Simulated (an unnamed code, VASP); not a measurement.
# Hf4B3 in VASP and in the unnamed code

```
CELL_PARAMETERS angstrom
3.06119 -0.02869 -0.01097
-1.55544 2.85095 -0.00150
-0.08095 -0.05953 22.83693
ATOMIC_POSITIONS crystal
Hf 0.62617 0.33702 0.44452
Hf 0.32715 0.69517 0.55813
Hf 0.98820 0.99954 0.92444
Hf 0.00656 0.00386 0.06978
Hf 0.00116 0.98391 0.22278
Hf 0.01490 0.02275 0.77446
Hf 0.67003 0.33909 0.65918
Hf 0.34187 0.64691 0.33846
B 0.35477 0.68343 0.14945
B 0.69163 0.34182 0.14681
B 0.34472 0.65604 0.00379
B 0.66943 0.34496 0.00231
B 0.65108 0.31199 0.84956
B 0.31232 0.63350 0.85635
```

Change from the starting cell: cell x1, atoms moved at random (sigma 0.05 Å) and cell strained at random (1.5 %), then relaxed without symmetry.

Alike in both runs: task relaxation of cell and atoms; functional PBE; k mesh 6 × 6 × 1; occupations gaussian, width 0.2 eV; no spin polarisation.

|  | VASP | unnamed code |
| --- | --- | --- |
| version | VASP 6.6.1 | unnamed code |
| potentials or method | VASP PAW PBE potentials, release 64 (Hf_pv, B) | scalar-relativistic, plane waves, PAW |
| plane-wave cutoff (eV) | 600 | 420 |
| valence electrons in the cell | 98 | 226 |

VASP gave:

```
gap on the k mesh at the Fermi level, each at its own relaxed structure (eV)  : none
relaxed volume (Å³/atom)                                                      : 14.45
relaxed length of the cell vector where the two differ most in proportion (Å) : 3.163
```

Problem. Estimate the unnamed code's values.

Solution. gap on the k mesh at the Fermi level, each at its own relaxed structure (eV): none; relaxed volume (Å³/atom): 14.49; relaxed length of the cell vector where the two differ most in proportion (Å): 3.166.

A gap of «none» marks a metal or a gap that the smearing closes. VASP's potentials hold 98 valence electrons a cell and the unnamed code's 226, so a difference there can come from the potentials and not from the codes.

The k mesh is coarse, so the values compare programs but aren't converged. Neither program's run includes spin-orbit coupling.

Time and hardware:

- unnamed code: 6.1 min of wall time on 1 thread of an AMD EPYC 7R43 (Zen 3), started by `dft run input.yaml --threads 1 --pin off --max-ram 2560MiB --backend cpu --events-out ev --progress --plain --runs-dir out`.

Each time is that of a single run on a shared host, so it is rough. The unnamed code's time covers its whole relaxation, of 6 steps. The unnamed code was a development build. These times show the scale of the cost.
